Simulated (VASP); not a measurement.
# Cu (Fm-3m) in VASP: single point with r2SCAN

Aim: the single point of Cu with r2SCAN.

Program: VASP 6.6.1. These are calculated values, not measurements. Logs are shortened: lines on timing, memory, paths and dates and some standing lists are left out, and cuts for length are marked.

### 1 The cell of the first run

Symmetry: Fm-3m, No. 225, cubic system. The conventional cell has a = 3.579 Å, b = 3.579 Å, c = 3.579 Å, α = 90.00°, β = 90.00°, γ = 90.00°. Within 3.3 Å of Cu (site symmetry m-3m) lie 12 Cu at 2.53 Å.

### 2 Single point, r2SCAN

POSCAR

```
Cu
1.0
    0.0000000000      1.7894216070      1.7894216070
    1.7894216070      0.0000000000      1.7894216070
    1.7894216070      1.7894216070      0.0000000000
Cu
1
Direct
    0.0000000000      0.0000000000      0.0000000000
```

INCAR.step1

```
PREC = Accurate ; ENCUT = 660
ISMEAR = 0 ; SIGMA = 0.1
LREAL = False ; LASPH = True
NELM = 120 ; NBANDS = 12
GGA = PE ; ALGO = Normal
EDIFF = 1E-5 ; LWAVE = True
LCHARG = False ; GGA_COMPAT = False
```

INCAR.step2

```
PREC = Accurate ; ENCUT = 660
EDIFF = 1E-6 ; ISMEAR = 0
SIGMA = 0.1 ; LREAL = False
LASPH = True ; NELM = 120
ALGO = Normal ; ISIF = 2
LWAVE = False ; LCHARG = False
METAGGA = R2SCAN ; LMIXTAU = True
NBANDS = 12 ; ISTART = 1
GGA_COMPAT = False
```

KPOINTS

```
Automatic mesh
0
Gamma
  20 20 20
```

Potentials or basis: VASP PAW PBE potentials, release 64 (Cu).

Run with:

```sh
> cat potpaw_PBE.64/Cu/POTCAR > POTCAR
> cp INCAR.step1 INCAR
> mpirun -np 1 vasp_std > vasp.out
> cp INCAR.step2 INCAR
> mpirun -np 1 vasp_std > vasp.out
```

OUTCAR:

```text
PREC = Accurate
   ENCUT = 660
   EDIFF = 1E-6
   ISMEAR = 0
   LREAL = False
   LASPH = True
   NELM = 120
   ISIF = 2
   METAGGA = R2SCAN
   ISTART = 1

 ion  position               nearest neighbor table
   1  0.000  0.000  0.000-

  LATTYP: Found a face centered cubic cell.
 ALAT       =     3.5788432140

  Lattice vectors:

 A1 = (   0.0000000000,   1.7894216070,   1.7894216070)
 A2 = (   1.7894216070,   0.0000000000,   1.7894216070)
 A3 = (   1.7894216070,   1.7894216070,   0.0000000000)

Analysis of symmetry for initial positions (statically):
=====================================================================
 Subroutine PRICEL returns:
 Original cell was already a primitive cell.

 Routine SETGRP: Setting up the symmetry group for a
 face centered cubic supercell.

 Subroutine GETGRP returns: Found 48 space group operations
 (whereof 48 operations were pure point group operations)
 out of a pool of 48 trial point group operations.

The static configuration has the point symmetry O_h .

Analysis of symmetry for dynamics (positions and initial velocities):
=====================================================================
 Subroutine PRICEL returns:
 Original cell was already a primitive cell.

 Routine SETGRP: Setting up the symmetry group for a
 face centered cubic supercell.

 Subroutine GETGRP returns: Found 48 space group operations
 (whereof 48 operations were pure point group operations)
 out of a pool of 48 trial point group operations.

The dynamic configuration has the point symmetry O_h .

 Subroutine INISYM returns: Found 48 space group operations
 (whereof 48 operations are pure point group operations),
 and found     1 'primitive' translations

----------------------------------------------------------------------------------------

                                     Primitive cell

  volume of cell :      11.4596

  direct lattice vectors                    reciprocal lattice vectors
     0.000000000  1.789421607  1.789421607    -0.279419896  0.279419896  0.279419896
     1.789421607  0.000000000  1.789421607     0.279419896 -0.279419896  0.279419896
     1.789421607  1.789421607  0.000000000     0.279419896  0.279419896 -0.279419896

  length of vectors
     2.530624305  2.530624305  2.530624305     0.483969457  0.483969457  0.483969457

  position of ions in fractional coordinates (direct lattice)
     0.000000000  0.000000000  0.000000000

  ion indices of the primitive-cell ions
   primitive index   ion index
                 1           1

----------------------------------------------------------------------------------------

 KPOINTS: Automatic mesh

Automatic generation of k-mesh.
 Grid dimensions read from file:
 generate k-points for:   20   20   20

 Generating k-lattice:

  Cartesian coordinates                     Fractional coordinates (reciprocal lattice)
    -0.013970995  0.013970995  0.013970995     0.050000000  0.000000000  0.000000000
     0.013970995 -0.013970995  0.013970995     0.000000000  0.050000000  0.000000000
     0.013970995  0.013970995 -0.013970995     0.000000000  0.000000000  0.050000000

  Length of vectors
     0.024198473  0.024198473  0.024198473

  Shift w.r.t. Gamma in fractional coordinates (k-lattice)
     0.000000000  0.000000000  0.000000000

 Subroutine IBZKPT returns following result:
 ===========================================

 Found    256 irreducible k-points:

 Following reciprocal coordinates:
            Coordinates               Weight
  0.000000  0.000000  0.000000      1.000000
  0.050000  0.000000  0.000000      8.000000
  0.100000  0.000000  0.000000      8.000000
  0.150000  0.000000  0.000000      8.000000
  0.200000  0.000000  0.000000      8.000000
  0.250000  0.000000  0.000000      8.000000
[... 16 lines left out ...]
 -0.400000  0.050000  0.000000     24.000000
 -0.350000  0.050000  0.000000     24.000000
 [... further k-points ...]
   k-points           NKPTS =    256   k-points in BZ     NKDIM =    256   number of bands    NBANDS=     12
   number of dos      NEDOS =    301   number of ions     NIONS =      1
   total plane-waves  NPLWV =  13824
   dimension x,y,z NGX =    24 NGY =   24 NGZ =   24
   dimension x,y,z NGXF=    48 NGYF=   48 NGZF=   48
   ions per type =               1
   NGX,Y,Z   is equivalent  to a cutoff of  15.77, 15.77, 15.77 a.u.
   NGXF,Y,Z  is equivalent  to a cutoff of  31.53, 31.53, 31.53 a.u.
 SYSTEM =  unknown system
   PREC   = accura    normal or accurate (medium, high low for compatibility)
   ISTART =      1    job   : 0-new  1-cont  2-samecut
   ICHARG =      0    charge: 1-file 2-atom 10-const
   ISPIN  =      1    spin polarized calculation?
   LNONCOLLINEAR =      F non collinear calculations
   LSORBIT =      F    spin-orbit coupling
   LASPH  =      T    aspherical Exc in radial PAW
   ENCUT  =  660.0 eV  48.51 Ry    6.96 a.u.   5.30  5.30  5.30*2*pi/ulx,y,z
   NELM   =    120;   NELMIN=  2; NELMDL=  0     # of ELM steps
   EDIFF  = 0.1E-05   stopping-criterion for ELM
   LREAL  =      F    real-space projection
   EDIFFG = 0.1E-04   stopping-criterion for IOM
   NSW    =      0    number of steps for IOM
   IBRION =     -1    ionic relax: 0-MD 1-quasi-New 2-CG
   NFREE  =      0    steps in history (QN), initial steepest desc. (CG)
   ISIF   =      2    stress and relaxation
   ISYM   =      2    0-nonsym 1-usesym 2-fastsym
   POTIM  = 0.5000    time-step for ionic-motion
   TEBEG  =    0.0;   TEEND  =   0.0 temperature during run
   PSTRESS=    0.0 pullay stress
   NELECT =      11.0000    total number of electrons
   NUPDOWN=      -1.0000    fix difference up-down
   EMIN   =  10.00;   EMAX   =-10.00  energy-range for DOS
   EFERMI =   0.00;   METHOD = LEGACY
   ISMEAR =     0;   SIGMA  =   0.10  broadening in eV -4-tet -1-fermi 0-gaus
   EFERMI_NEDOS =   21; number of points for ismear=-14 and -15
   IALGO  =     38    algorithm
   IMIX   =      4    mixing-type and parameters
     AMIX     =   0.40;   BMIX     =  1.00
     AMIX_MAG =   1.60;   BMIX_MAG =  1.00
  volume/ion in A,a.u.               =      11.46        77.33
  Fermi-wavevector in a.u.,A,eV,Ry     =   1.614915  3.051747 35.483328  2.607951
  Thomas-Fermi vector in A             =   2.709747
   LORBIT       =      0    0 simple, 1 ext, 2 COOP (PROOUT), +10 PAW based schemes
   METAGGA = R2SCAN    functional components
   LHFCALC =     F    Hartree Fock is set to
   AEXX    =    0.0000 exact exchange contribution
   IVDW    =     0    specifies the selected vdW correction
   LEPSILON=     F    determine dielectric tensor
   LRPA    =     F    only Hartree local field effects (RPA)
 non-spin polarized calculation
 Gauss-broadening in eV      SIGMA  =   0.10
  energy-cutoff  :      660.00
  volume of cell :       11.46
 maximum number of plane-waves:       459
 NGX is ok and might be reduce to    24

 number of electron      10.9999999 magnetization

 Free energy of the ion-electron system (eV)
  ---------------------------------------------------
  ext. energy  EPLUGINS =         0.00000000
  ---------------------------------------------------
  free energy    TOTEN  =       -10.82880425 eV

  energy without entropy =      -10.82762719  energy(sigma->0) =      -10.82821572

 E-fermi :   7.7429     XC(G=0): -13.9485

 val. band max:        7.7385135818   @ k =   0.5000   0.2500   0.1000
 cond. band min:       7.7875661320   @ k =  -0.4500   0.1000   0.0000
 fundamental gap:      0.0490525502
 Fermi energy:         7.7429254487

 k-point     1 :       0.0000    0.0000    0.0000
  band No.  band energies     occupation
      1      -2.1350      2.00000
      2       4.5429      2.00000
      3       4.5429      2.00000
      4       4.5429      2.00000
      5       5.3983      2.00000
      6       5.3983      2.00000
      7      31.4059      0.00000
      8      34.6816      0.00000
      9      34.6816      0.00000
     10      34.6816      0.00000
     11      37.0955      0.00000
     12      37.0955      0.00000

 k-point     2 :       0.0500    0.0000    0.0000
  band No.  band energies     occupation
      1      -2.0382      2.00000
      2       4.5216      2.00000
      3       4.5615      2.00000
      4       4.5615      2.00000
      5       5.3908      2.00000
      6       5.3908      2.00000
      7      30.9433      0.00000
      8      33.2888      0.00000
      9      34.3379      0.00000
     10      34.3379      0.00000
     11      37.5729      0.00000
     12      37.5729      0.00000

 k-point     3 :       0.1000    0.0000    0.0000
  band No.  band energies     occupation
      1      -1.7503      2.00000
      2       4.4623      2.00000
      3       4.6111      2.00000
      4       4.6111      2.00000
      5       5.3740      2.00000
      6       5.3740      2.00000
      7      28.9910      0.00000
      8      32.4026      0.00000
      9      33.6943      0.00000
     10      33.6943      0.00000
     11      38.5792      0.00000
     12      38.5792      0.00000
[... 286 lines left out ...]
 k-point    23 :      -0.4000    0.0500    0.0000
  band No.  band energies     occupation
      1       2.2503      2.00000
      2       4.5031      2.00000
      3       4.5530      2.00000
      4       5.2900      2.00000
      5       5.8817      2.00000
      6       6.3782      2.00000
      7      13.6396      0.00000
      8      28.7971      0.00000
      9      30.8605      0.00000
     10      31.7881      0.00000
     11      34.6214      0.00000
     12      36.0969      0.00000

 k-point    24 :      -0.3500    0.0500    0.0000
  band No.  band energies     occupation
      1       1.8901      2.00000
      2       4.5582      2.00000
      3       4.6007      2.00000
      4       4.7372      2.00000
      5       5.7440      2.00000
      6       6.0470      2.00000
      7      15.5798      0.00000
      8      28.7590      0.00000
      9      31.2475      0.00000
     10      32.5619      0.00000
     11      34.6946      0.00000
     12      36.5755      0.00000

 [... further k-points ...]

------------------------ aborting loop because EDIFF is reached ----------------------------------------

  FORCE on cell =-STRESS in cart. coord.  units (eV):
  Direction    XX          YY          ZZ          XY          YZ          ZX
  --------------------------------------------------------------------------------------
  -------------------------------------------------------------------------------------
  Total        0.0115973      0.0115973      0.0115973      0.0000000      0.0000000      0.0000000
  in kB        1.6214329      1.6214329      1.6214329      0.0000000      0.0000000      0.0000000
  external PRESSURE =       1.6214329 kB  Pullay stress =       0.0000000 kB

 VOLUME and BASIS-vectors are now :
 -----------------------------------------------------------------------------
  energy-cutoff  :      660.00
  volume of cell :       11.46
      direct lattice vectors                 reciprocal lattice vectors
     0.000000000  1.789421607  1.789421607    -0.279419896  0.279419896  0.279419896
     1.789421607  0.000000000  1.789421607     0.279419896 -0.279419896  0.279419896
     1.789421607  1.789421607  0.000000000     0.279419896  0.279419896 -0.279419896

 POSITION                                       TOTAL-FORCE (eV/Angst)
 -----------------------------------------------------------------------------------
      0.00000      0.00000      0.00000         0.000000      0.000000      0.000000
 -----------------------------------------------------------------------------------
    total drift:                               -0.000000      0.000000      0.000000

  FREE ENERGIE OF THE ION-ELECTRON SYSTEM (eV)
  ---------------------------------------------------
  free  energy   TOTEN  =       -10.8288042530 eV

  energy  without entropy=      -10.8276271864  energy(sigma->0) =      -10.82821572
```

It took 54 s on 1 thread of Intel Xeon 8481C, shared host; peak memory 0.18 GiB.

What came out:

```
Free energy            : -10.8288 eV
Pressure               : 0.2 GPa
Band gap on the k mesh : zero (an odd number of electrons rules out a gap without spin polarisation)
```

Levels at points of the mesh, in eV from the Fermi level:
| k point | band 4 | band 5 | band 6 | band 7 | band 8 | band 9 |
| --- | --- | --- | --- | --- | --- | --- |
| (0.00, 0.00, 0.00) | -3.20 | -2.34 | -2.34 | 23.66 | 26.94 | 26.94 |
| (0.50, 0.00, 0.00) | -1.73 | -1.73 | -1.11 | 4.16 | 22.16 | 23.66 |
| (0.50, 0.50, 0.00) | -1.57 | -1.57 | 1.60 | 7.68 | 14.04 | 14.04 |

Caveat: the PAW data sets were made with another functional, which shifts forces and pressure a little.

The gap in the log of VASP goes by the Fermi energy; the results here count the filled bands.